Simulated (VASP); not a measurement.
# TaF3 (P1) in VASP: a series of runs, part 2 of 2

VASP 6.6.1. The steps go on from the part before.

## 5. Single point, PBE

INCAR reads:

```
SYSTEM = TaF3
ALGO     = Normal         ! electronic algorithm
EDIFF    = 1E-6           ! SCF threshold, eV
ENCUT    = 600            ! plane-wave cutoff, eV
GGA      = PE             ! functional
GGA_COMPAT= .False.      
ISIF     = 2              ! what is computed and relaxed
ISMEAR   = -1             ! smearing method
LASPH    = .True.         ! aspherical terms in the spheres
LCHARG   = .False.        ! write CHGCAR
LREAL    = .False.        ! projectors in reciprocal space
LWAVE    = .False.        ! write WAVECAR
NBANDS   = 24             ! bands
NELM     = 120            ! most SCF steps
PREC     = Accurate       ! precision mode
SIGMA    = 0.1            ! smearing width, eV
```

KPOINTS reads:

```
k-points
0
Gamma
  3 3 3
  0 0 0
```

POSCAR reads:

```
TaF3
1.0
    3.9012000000      0.0000000000      0.0000000000
    0.0000000000      3.9012000000      0.0000000000
    0.0000000000      0.0000000000      3.9012000000
Ta F
1 3
Direct
   -0.0027113016     -0.0009764698      0.0021765885
    0.5054274906      0.0034556668      0.0045553065
   -0.0196759226      0.4947861699     -0.0272166203
    0.0400690785      0.0110593915      0.5019307820
```

Potentials or basis: VASP PAW PBE potentials, release 64 (Ta_pv, F).

Started as:

```console
cat potpaw_PBE.64/Ta_pv/POTCAR potpaw_PBE.64/F/POTCAR > POTCAR
mpirun -np 1 vasp_std > vasp.out
```

OUTCAR:

```text
SYSTEM = TaF3
   EDIFF = 1E-6
   ENCUT = 600
   GGA = PE
   ISIF = 2
   ISMEAR = -1
   LASPH = .True.
   LREAL = .False.
   NELM = 120
   PREC = Accurate

 ion  position               nearest neighbor table
   1  0.997  0.999  0.002-   2 1.92   3 1.94   4 1.96   4 1.96   3 1.97   2 1.98
   2  0.505  0.003  0.005-   1 1.92   1 1.98
   3  0.980  0.495  0.973-   1 1.94   1 1.97
   4  0.040  0.011  0.502-   1 1.96   1 1.96

  LATTYP: Found a simple cubic cell.
 ALAT       =     3.9012000000

  Lattice vectors:
[... 559 lines left out ...]
  Direction    XX          YY          ZZ          XY          YZ          ZX
  --------------------------------------------------------------------------------------
  -------------------------------------------------------------------------------------
  Total        9.1695723     10.1856333      9.8300776     -0.0325260      0.0210468     -0.0140102
  in kB      247.4372131    274.8552092    265.2606829     -0.8777002      0.5679404     -0.3780587
  external PRESSURE =     262.5177018 kB  Pullay stress =       0.0000000 kB

 VOLUME and BASIS-vectors are now :
 -----------------------------------------------------------------------------
  energy-cutoff  :      600.00
  volume of cell :       59.37
      direct lattice vectors                 reciprocal lattice vectors
     3.901200000  0.000000000  0.000000000     0.256331385  0.000000000  0.000000000
     0.000000000  3.901200000  0.000000000     0.000000000  0.256331385  0.000000000
     0.000000000  0.000000000  3.901200000     0.000000000  0.000000000  0.256331385

 POSITION                                       TOTAL-FORCE (eV/Angst)
 -----------------------------------------------------------------------------------
      3.89062      3.89739      0.00849         1.195373     -0.443098     -0.192890
      1.97177      0.01348      0.01777        -1.188600     -0.072820     -0.026825
      3.82444      1.93026      3.79502         0.049907      0.617078      0.183592
      0.15632      0.04314      1.95813        -0.056680     -0.101160      0.036123
 -----------------------------------------------------------------------------------
    total drift:                               -0.000044     -0.000916      0.001800

  FREE ENERGIE OF THE ION-ELECTRON SYSTEM (eV)
  ---------------------------------------------------
  free  energy   TOTEN  =       -25.9050986286 eV

  energy  without entropy=      -25.7490030515  energy(sigma->0) =      -25.82705084
```

OSZICAR:

```text
N       E                     dE             d eps       ncg     rms          rms(c)
DAV:   1     0.298506053784E+03    0.29851E+03   -0.19601E+04   672   0.147E+03
DAV:   2    -0.131780371848E+02   -0.31168E+03   -0.30031E+03   888   0.400E+02
DAV:   3    -0.279710397398E+02   -0.14793E+02   -0.14709E+02   840   0.850E+01
DAV:   4    -0.280981712586E+02   -0.12713E+00   -0.12709E+00   728   0.886E+00
DAV:   5    -0.280996076723E+02   -0.14364E-02   -0.14357E-02   840   0.928E-01    0.301E+01
DAV:   6    -0.259075394761E+02    0.21921E+01   -0.78147E+00   704   0.252E+01    0.153E+01
DAV:   7    -0.259044988216E+02    0.30407E-02   -0.19458E-01   728   0.378E+00    0.865E+00
DAV:   8    -0.259048497220E+02   -0.35090E-03   -0.22039E-02   800   0.156E+00    0.138E+00
DAV:   9    -0.259041450456E+02    0.70468E-03   -0.23893E-03   792   0.406E-01    0.794E-02
DAV:  10    -0.259049654105E+02   -0.82036E-03   -0.81228E-04   672   0.188E-01    0.318E-02
DAV:  11    -0.259050721821E+02   -0.10677E-03   -0.81904E-05   720   0.507E-02    0.224E-02
DAV:  12    -0.259050952835E+02   -0.23101E-04   -0.24428E-05   672   0.256E-02    0.333E-03
DAV:  13    -0.259050976634E+02   -0.23799E-05   -0.14505E-06   712   0.594E-03    0.281E-03
DAV:  14    -0.259050986286E+02   -0.96515E-06   -0.10558E-06   544   0.464E-03
   1 F= -.25905099E+02 E0= -.25827051E+02  d E =-.156096E+00
```

stdout:

```text
POSCAR found type information on POSCAR TaF
 POSCAR found :  2 types and       4 ions
 scaLAPACK will be used
 LDA part: xc-table for (Slater+PW92), standard interpolation
 POSCAR, INCAR and KPOINTS ok, starting setup
 FFT: planning ... GRIDC
 FFT: planning ... GRID_SOFT
 FFT: planning ... GRID
 WAVECAR not read
 entering main loop
```

Run time: 20 s. Hardware: 1 thread of AMD EPYC 7R13 (Zen 3), shared host; peak memory 0.15 GiB.

What came out:

```
Free energy            : -25.9051 eV
Pressure               : 26.3 GPa
Largest force          : 1.289 eV/Å
Band gap on the k mesh : zero (bands 16 and 17 overlap by 1.97 eV)
```

Forces in eV/Å, atoms in the order of the input:
```
Ta   1.195 -0.443 -0.193
F   -1.189 -0.073 -0.027
F    0.050  0.617  0.184
F   -0.057 -0.101  0.036
```

Stress tensor (GPa, compression positive):
```
24.74 -0.09 -0.04
-0.09 27.49  0.06
-0.04  0.06 26.53
```

Levels at points of the mesh, in eV from the Fermi level:
```
           k point  band 13  band 14  band 15  band 16  band 17  band 18  band 19  band 20
(0.00, 0.00, 0.00)    -9.11    -9.10    -9.06    -1.21    -1.11    -1.01    -0.45     2.62
```

Caveat: the k points lie up to 0.54 Å⁻¹ apart, too coarse for converged energies and pressures of a metal; spin-orbit coupling is left out, which moves the levels of the heavy elements; forces of over 1 eV/Å act on the atoms, so gaps and moduli don't describe the material at rest.

## 6. Single point, PBE

INCAR reads:

```
SYSTEM = TaF3
ALGO = Normal
EDIFF = 1E-6
ENCUT = 600
GGA = PE
GGA_COMPAT = .FALSE.
ISIF = 2
ISMEAR = -1
LASPH = .TRUE.
LCHARG = .TRUE.
LELF = .TRUE.
LREAL = .FALSE.
LVHAR = .TRUE.
LWAVE = .FALSE.
NBANDS = 24
NELM = 120
PREC = Accurate
SIGMA = 0.1
```

KPOINTS reads:

```
k-points
0
G
  3 3 3
  0 0 0
```

POSCAR reads:

```
TaF3
1.0
    3.9012000000      0.0000000000      0.0000000000
    0.0000000000      3.9012000000      0.0000000000
    0.0000000000      0.0000000000      3.9012000000
Ta F
1 3
Direct
   -0.0025733333     -0.0011460316      0.0022590788
    0.5031421371      0.0035814553      0.0047808357
   -0.0206594825      0.4957847067     -0.0284465538
    0.0420237486      0.0115501165      0.5021495073
```

Potentials or basis: VASP PAW PBE potentials, release 64 (Ta_pv, F).

Started as:

```console
cat potpaw_PBE.64/Ta_pv/POTCAR potpaw_PBE.64/F/POTCAR > POTCAR
mpirun -np 1 vasp_std > vasp.out
```

It took 19 s on 1 thread of AMD EPYC 7R13 (Zen 3), shared host; peak memory 0.15 GiB.

It converged, with:

| Property | Result |
| --- | --- |
| Free energy | -25.9153 eV |
| Pressure | 26.0 GPa |
| Largest force | 0.898 eV/Å |
| Band gap on the k mesh | zero (bands 16 and 17 overlap by 1.95 eV) |

Forces on the atoms (eV/Å):
```
Ta   0.840 -0.272 -0.167
F   -0.852 -0.078 -0.031
F    0.050  0.455  0.181
F   -0.038 -0.105  0.016
```

Stress tensor (GPa, compression positive):
```
24.31 -0.05 -0.04
-0.05 27.38  0.11
-0.04  0.11 26.41
```

Levels at points of the mesh, in eV from the Fermi level:
```tsv
k point	band 13	band 14	band 15	band 16	band 17	band 18	band 19	band 20
(0.00, 0.00, 0.00)	-9.10	-9.09	-9.05	-1.21	-1.10	-0.99	-0.45	2.62
```

Caveat: the k points lie up to 0.54 Å⁻¹ apart, too coarse for converged energies and pressures of a metal; spin-orbit coupling is left out, which moves the levels of the heavy elements.

## 7. Summary

| cell | gap on the mesh (eV) | pressure (GPa) | largest force (eV/Å) |
| --- | --- | --- | --- |
| as given, atomic positions A | none | 27.0 | 2.31 |
| as given, atomic positions B | none | 26.7 | 2.00 |
| as given, atomic positions C | none | 26.5 | 1.66 |
| as given, atomic positions D | none | 26.3 | 1.29 |
| as given, atomic positions E | none | 26.0 | 0.90 |

Alike in all rows: task single point; level PBE; potentials or basis VASP PAW PBE potentials, release 64 (Ta_pv, F); no spin polarisation; k mesh 3 × 3 × 3; cutoff (eV) 600; smearing fermi-dirac 0.1 eV.

Caveats: all runs use coarse meshes; spin-orbit coupling is left out, which moves the levels of the heavy elements; forces of over 1 eV/Å act on the atoms, so gaps and moduli don't describe the material at rest (at least some runs).

Absolute energies hang on the potentials; compare differences alone.
